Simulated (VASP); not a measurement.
# Sc3Ge3Ru2 in VASP: further runs

Sc3Ge3Ru2 is run at these levels: PBE; tasks: single point.

Everything below comes from runs of VASP 6.6.1. Logs are shortened: lines on timing, memory, paths and dates and some standing lists are left out, and cuts for length are marked.

**1. The cell of the first run**

The cell holds a disordered packing, 16 atoms: a = 7.449 Å, b = 6.476 Å, c = 6.336 Å, α = 96.32°, β = 90.48°, γ = 93.15°.

**2. Single point, PBE**

File INCAR:

```
PREC = Accurate ; ENCUT = 520
EDIFF = 1E-7 ; ISMEAR = 0
SIGMA = 0.1 ; LREAL = Auto
LASPH = True ; NELM = 100
ALGO = Normal ; ISIF = 2
LWAVE = False ; LCHARG = False
GGA = PE ; NBANDS = 117
```

File KPOINTS:

```
regular mesh
0
Gamma
  2 3 3
```

File POSCAR:

```
Sc3Ge3Ru2
1.0
    7.2452340000     -1.2370800000     -1.2093180000
    0.8407140000      6.3833290000      0.6956650000
    0.7166570000     -1.4691620000      6.1215870000
Sc Ge Ru
6 6 4
Direct
    0.6906123687      0.7435455716      0.7955543780
    0.2943784126      0.7979733611      0.0372565113
    0.4136623350      0.0126091285      0.6824365280
    0.0326411190      0.5219082321      0.8077851711
    0.6865850964      0.3181213171      0.9526555531
    0.2503585954      0.5206429105      0.3584345212
    0.9296880038      0.3420830195      0.4003084908
    0.6035533931      0.7550848963      0.3961309131
    0.6254329603      0.9902006982      0.1346435766
    0.3703067137      0.1466561949      0.2947760103
    0.6370972466      0.2848497040      0.5007154515
    0.1094079626      0.0706193842      0.5116422563
    0.3892338348      0.4574244003      0.7581363031
    0.1918421472      0.2069075962      0.9943622118
    0.9419704580      0.7331663322      0.4590011828
    0.9454768574      0.9258784550      0.1115372446
```

Potentials or basis: VASP PAW PBE potentials, release 64 (Sc_sv, Ge_d, Ru_pv).

The run is started by

```bash
cat potpaw_PBE.64/Sc_sv/POTCAR potpaw_PBE.64/Ge_d/POTCAR potpaw_PBE.64/Ru_pv/POTCAR > POTCAR
mpirun -np 1 vasp_std > vasp.out
```

OUTCAR:

```text
PREC = Accurate
   ENCUT = 520
   EDIFF = 1E-7
   ISMEAR = 0
   LREAL = Auto
   LASPH = True
   NELM = 100
   ISIF = 2
   GGA = PE

 ion  position               nearest neighbor table
   1  0.691  0.744  0.796-   9 2.60   8 2.62  13 2.82  15 2.85  16 2.86   3 2.91   4 3.00   5 3.03
                             2 3.35
   2  0.294  0.798  0.037-  10 2.67   9 2.73  13 2.80  16 2.80  14 2.84   4 2.85   6 2.87   3 2.89
                             1 3.35
   3  0.414  0.013  0.682-  12 2.57  11 2.71  10 2.72   8 2.78  14 2.82  13 2.88   2 2.89   1 2.91
                             5 3.12
   4  0.033  0.522  0.808-  13 2.73  14 2.78   7 2.80  15 2.82   2 2.85   1 3.00   5 3.03  16 3.17
                             6 3.29
   5  0.687  0.318  0.953-   9 2.55  13 2.77  11 2.87   4 3.03   1 3.03   3 3.12
   6  0.250  0.521  0.358-  10 2.62   7 2.62  15 2.78  13 2.81   2 2.87  14 2.91   8 2.96   4 3.29

   7  0.930  0.342  0.400-  11 2.30  12 2.43  15 2.52   6 2.62   4 2.80  16 3.09
   8  0.604  0.755  0.396-   9 2.37  15 2.56   1 2.62   3 2.78   6 2.96
   9  0.625  0.990  0.135-   8 2.37  10 2.38  16 2.45   5 2.55   1 2.60   2 2.73  11 2.83
  10  0.370  0.147  0.295-   9 2.38  14 2.39  11 2.44  12 2.45   6 2.62   2 2.67   3 2.72
  11  0.637  0.285  0.501-   7 2.30  10 2.44  13 2.68   3 2.71   9 2.83   5 2.87
  12  0.109  0.071  0.512-   7 2.43  15 2.44  10 2.45   3 2.57  16 2.85  14 3.13
  13  0.389  0.457  0.758-  11 2.68  14 2.71   4 2.73   5 2.77   2 2.80   6 2.81   1 2.82   3 2.88

  14  0.192  0.207  0.994-  10 2.39  16 2.68  13 2.71   4 2.78   3 2.82   2 2.84   6 2.91  12 3.13

  15  0.942  0.733  0.459-  12 2.44   7 2.52   8 2.56  16 2.65   6 2.78   4 2.82   1 2.85
  16  0.945  0.926  0.112-   9 2.45  15 2.65  14 2.68   2 2.80  12 2.85   1 2.86   7 3.09   4 3.17

  LATTYP: Found a triclinic cell.
 ALAT       =     6.3360762019
 B/A-ratio  =     1.5065405539
 C/A-ratio  =     1.7465024324
 COS(alpha) =     0.0043727291
 COS(beta)  =     0.5025421916
 COS(gamma) =     0.7384576384

  Lattice vectors:

 A1 = (   0.7166570000,  -1.4691620000,   6.1215870000)
 A2 = (  -0.1240570000,  -7.8524910000,   5.4259220000)
 A3 = (   8.8026050000,   3.6770870000,   5.6079340000)

Analysis of symmetry for initial positions (statically):
=====================================================================
 Subroutine PRICEL returns:
 Original cell was already a primitive cell.

 Routine SETGRP: Setting up the symmetry group for a
 triclinic supercell.

 Subroutine GETGRP returns: Found  1 space group operations
 (whereof  1 operations were pure point group operations)
 out of a pool of  2 trial point group operations.

The static configuration has the point symmetry C_1 .

Analysis of symmetry for dynamics (positions and initial velocities):
=====================================================================
 Subroutine PRICEL returns:
 Original cell was already a primitive cell.

 Routine SETGRP: Setting up the symmetry group for a
 triclinic supercell.

 Subroutine GETGRP returns: Found  1 space group operations
 (whereof  1 operations were pure point group operations)
 out of a pool of  2 trial point group operations.

The dynamic configuration has the point symmetry C_1 .

 Subroutine INISYM returns: Found  1 space group operations
 (whereof  1 operations are pure point group operations),
 and found     1 'primitive' translations

----------------------------------------------------------------------------------------

                                     Primitive cell

  volume of cell :     303.2963

  direct lattice vectors                    reciprocal lattice vectors
     7.245234000 -1.237080000 -1.209318000     0.132207859 -0.015324788 -0.019155537
     0.840714000  6.383329000  0.695665000     0.030826549  0.149091840  0.032172703
     0.716657000 -1.469162000  6.121587000     0.022614461 -0.019970396  0.155916013

  length of vectors
     7.448908153  6.475927651  6.336076202     0.134464500  0.155607634  0.158808167

  position of ions in fractional coordinates (direct lattice)
     0.690612369  0.743545572  0.795554378
     0.294378413  0.797973361  0.037256511
     0.413662335  0.012609129  0.682436528
     0.032641119  0.521908232  0.807785171
     0.686585096  0.318121317  0.952655553
     0.250358595  0.520642911  0.358434521
[... 8 lines left out ...]
     0.941970458  0.733166332  0.459001183
     0.945476857  0.925878455  0.111537245

  ion indices of the primitive-cell ions
   primitive index   ion index
                 1           1
                 2           2
                 3           3
                 4           4
                 5           5
                 6           6
[... 8 lines left out ...]
                15          15
                16          16

----------------------------------------------------------------------------------------

 KPOINTS: regular mesh

Automatic generation of k-mesh.
 Grid dimensions read from file:
 generate k-points for:    2    3    3

 Generating k-lattice:

  Cartesian coordinates                     Fractional coordinates (reciprocal lattice)
     0.066103930 -0.007662394 -0.009577768     0.500000000 -0.000000000  0.000000000
     0.010275516  0.049697280  0.010724234    -0.000000000  0.333333333  0.000000000
     0.007538154 -0.006656799  0.051972004     0.000000000 -0.000000000  0.333333333

  Length of vectors
     0.067232250  0.051869211  0.052936056

  Shift w.r.t. Gamma in fractional coordinates (k-lattice)
     0.000000000  0.000000000  0.000000000

 Subroutine IBZKPT returns following result:
 ===========================================

 Found     10 irreducible k-points:

 Following reciprocal coordinates:
            Coordinates               Weight
  0.000000  0.000000  0.000000      1.000000
  0.500000 -0.000000  0.000000      1.000000
 -0.000000  0.333333  0.000000      2.000000
  0.500000  0.333333  0.000000      2.000000
  0.000000 -0.000000  0.333333      2.000000
  0.500000 -0.000000  0.333333      2.000000
  0.000000  0.333333  0.333333      2.000000
  0.500000  0.333333  0.333333      2.000000
  0.000000 -0.333333  0.333333      2.000000
  0.500000 -0.333333  0.333333      2.000000
   k-points           NKPTS =     10   k-points in BZ     NKDIM =     10   number of bands    NBANDS=    117
   number of dos      NEDOS =    301   number of ions     NIONS =     16
   total plane-waves  NPLWV = 129024
   dimension x,y,z NGX =    56 NGY =   48 NGZ =   48
   dimension x,y,z NGXF=   112 NGYF=   96 NGZF=   96
   ions per type =               6   6   4
   NGX,Y,Z   is equivalent  to a cutoff of  12.50, 12.32, 12.59 a.u.
   NGXF,Y,Z  is equivalent  to a cutoff of  25.00, 24.64, 25.19 a.u.
 SYSTEM =  unknown system
   PREC   = accura    normal or accurate (medium, high low for compatibility)
   ISTART =      0    job   : 0-new  1-cont  2-samecut
   ICHARG =      2    charge: 1-file 2-atom 10-const
   ISPIN  =      1    spin polarized calculation?
   LNONCOLLINEAR =      F non collinear calculations
   LSORBIT =      F    spin-orbit coupling
   LASPH  =      T    aspherical Exc in radial PAW
   ENCUT  =  520.0 eV  38.22 Ry    6.18 a.u.  13.85 12.04 11.78*2*pi/ulx,y,z
   NELM   =    100;   NELMIN=  2; NELMDL= -5     # of ELM steps
   EDIFF  = 0.1E-06   stopping-criterion for ELM
   LREAL  =      T    real-space projection
   EDIFFG = 0.1E-05   stopping-criterion for IOM
   NSW    =      0    number of steps for IOM
   IBRION =     -1    ionic relax: 0-MD 1-quasi-New 2-CG
   NFREE  =      0    steps in history (QN), initial steepest desc. (CG)
   ISIF   =      2    stress and relaxation
   ISYM   =      2    0-nonsym 1-usesym 2-fastsym
   POTIM  = 0.5000    time-step for ionic-motion
   TEBEG  =    0.0;   TEEND  =   0.0 temperature during run
   PSTRESS=    0.0 pullay stress
   NELECT =     206.0000    total number of electrons
   NUPDOWN=      -1.0000    fix difference up-down
   EMIN   =  10.00;   EMAX   =-10.00  energy-range for DOS
   EFERMI =   0.00;   METHOD = LEGACY
   ISMEAR =     0;   SIGMA  =   0.10  broadening in eV -4-tet -1-fermi 0-gaus
   EFERMI_NEDOS =   21; number of points for ismear=-14 and -15
   IALGO  =     38    algorithm
   IMIX   =      4    mixing-type and parameters
     AMIX     =   0.40;   BMIX     =  1.00
     AMIX_MAG =   1.60;   BMIX_MAG =  1.00
  volume/ion in A,a.u.               =      18.96       127.92
  Fermi-wavevector in a.u.,A,eV,Ry     =   1.439047  2.719404 28.175698  2.070855
  Thomas-Fermi vector in A             =   2.557946
   LORBIT       =      0    0 simple, 1 ext, 2 COOP (PROOUT), +10 PAW based schemes
   GGA     = PE    functional components
   LHFCALC =     F    Hartree Fock is set to
   AEXX    =    0.0000 exact exchange contribution
   IVDW    =     0    specifies the selected vdW correction
   LEPSILON=     F    determine dielectric tensor
   LRPA    =     F    only Hartree local field effects (RPA)
 non-spin polarized calculation
 Gauss-broadening in eV      SIGMA  =   0.10
  energy-cutoff  :      520.00
  volume of cell :      303.30
 maximum number of plane-waves:      8182
 NGX is ok and might be reduce to    56

 number of electron     206.0000023 magnetization

 Free energy of the ion-electron system (eV)
  ---------------------------------------------------
  ext. energy  EPLUGINS =         0.00000000
  ---------------------------------------------------
  free energy    TOTEN  =       -98.54028791 eV

  energy without entropy =      -98.46104895  energy(sigma->0) =      -98.50066843

 E-fermi :   6.4990     XC(G=0): -11.1981

 val. band max:        6.4924431446   @ k =   0.5000  -0.0000   0.0000
 cond. band min:       6.5029425869   @ k =   0.5000  -0.0000   0.3333
 fundamental gap:      0.0104994423
 Fermi energy:         6.4990362819

 k-point     1 :       0.0000    0.0000    0.0000
  band No.  band energies     occupation
      1     -43.2852      2.00000
      2     -42.9596      2.00000
      3     -42.8255      2.00000
      4     -42.6966      2.00000
      5     -42.6277      2.00000
      6     -42.5476      2.00000
[... 107 lines left out ...]
    114       7.9613      0.00000
    115       8.0951      0.00000
[... 1060 lines left out ...]
    114       7.9591      0.00000
    115       8.0624      0.00000
 [bands above 115 left out]

------------------------ aborting loop because EDIFF is reached ----------------------------------------

  FORCE on cell =-STRESS in cart. coord.  units (eV):
  Direction    XX          YY          ZZ          XY          YZ          ZX
  --------------------------------------------------------------------------------------
  -------------------------------------------------------------------------------------
  Total       14.4495124     13.3592394      5.0758363      1.9645900     -4.0407908     -1.5139942
  in kB       76.3302579     70.5708371     26.8133540     10.3780432    -21.3456757     -7.9977484
  external PRESSURE =      57.9048163 kB  Pullay stress =       0.0000000 kB

 VOLUME and BASIS-vectors are now :
 -----------------------------------------------------------------------------
  energy-cutoff  :      520.00
  volume of cell :      303.30
      direct lattice vectors                 reciprocal lattice vectors
     7.245234000 -1.237080000 -1.209318000     0.132207859 -0.015324788 -0.019155537
     0.840714000  6.383329000  0.695665000     0.030826549  0.149091840  0.032172703
     0.716657000 -1.469162000  6.121587000     0.022614461 -0.019970396  0.155916013

 POSITION                                       TOTAL-FORCE (eV/Angst)
 -----------------------------------------------------------------------------------
      6.19890      2.72315      4.55214         0.826594     -0.377488     -0.453740
      2.83041      4.67482      0.42719         0.457885     -0.229022      0.056656
      3.49675     -1.43386      3.68612        -0.670940     -0.248155      0.388577
      1.25417      2.10437      5.26853         0.403840     -0.008975     -0.190963
      5.92465     -0.21829      5.22277        -0.099350      0.481747      0.854365
      2.50849      2.48712      2.25362         0.795742      0.055731      0.715885
[... 8 lines left out ...]
      7.77013      2.84040      2.18071         0.143969     -0.211539     -0.658529
      7.70853      4.57669      0.18350         0.195387     -0.154110     -0.104954
 -----------------------------------------------------------------------------------
    total drift:                                0.005757     -0.001318     -0.002530

  FREE ENERGIE OF THE ION-ELECTRON SYSTEM (eV)
  ---------------------------------------------------
  free  energy   TOTEN  =       -98.5402879058 eV

  energy  without entropy=      -98.4610489485  energy(sigma->0) =      -98.50066843
```

Run time: 17 min. Hardware: 1 thread of Oxide Virtual Turin-like, shared host; peak memory 0.44 GiB.

Results:

```yaml
Free_energy: -98.5403 eV
Pressure: 5.8 GPa
Largest_force: 2.028 eV/Å
Band_gap_on_the_k_mesh: zero (bands 103 and 104 overlap by 0.01 eV)
```

Forces in eV/Å, atoms in the order of the input:
```
Sc   0.827 -0.377 -0.454
Sc   0.458 -0.229  0.057
Sc  -0.671 -0.248  0.389
Sc   0.404 -0.009 -0.191
Sc  -0.099  0.482  0.854
Sc   0.796  0.056  0.716
Ge  -0.047  0.708 -1.522
Ge  -0.292 -1.431 -0.506
Ge   0.650 -0.097 -1.361
Ge  -0.133  0.605 -0.342
Ge  -0.474  0.855  1.745
Ge  -1.404 -0.470  1.386
Ru   0.319  0.357  0.347
Ru  -0.672  0.165 -0.354
Ru   0.144 -0.212 -0.659
Ru   0.195 -0.154 -0.105
```

Stress tensor (GPa, compression positive):
```
 7.63  1.04 -0.80
 1.04  7.06 -2.13
-0.80 -2.13  2.68
```

Levels at points of the mesh, in eV from the Fermi level:
```tsv
k point	band 99	band 100	band 101	band 102	band 103	band 104	band 105	band 106	band 107	band 108
(0.00, 0.00, 0.00)	-0.66	-0.47	-0.38	-0.30	-0.13	0.02	0.11	0.18	0.26	0.68
(0.50, 0.00, 0.00)	-0.56	-0.46	-0.26	-0.16	-0.11	-0.01	0.16	0.29	0.46	0.59
```

Caveat: the k points lie up to 0.42 Å⁻¹ apart.

(Continued in part 2 of 2.)

The gap in the log of VASP goes by the Fermi energy; the results here count the filled bands.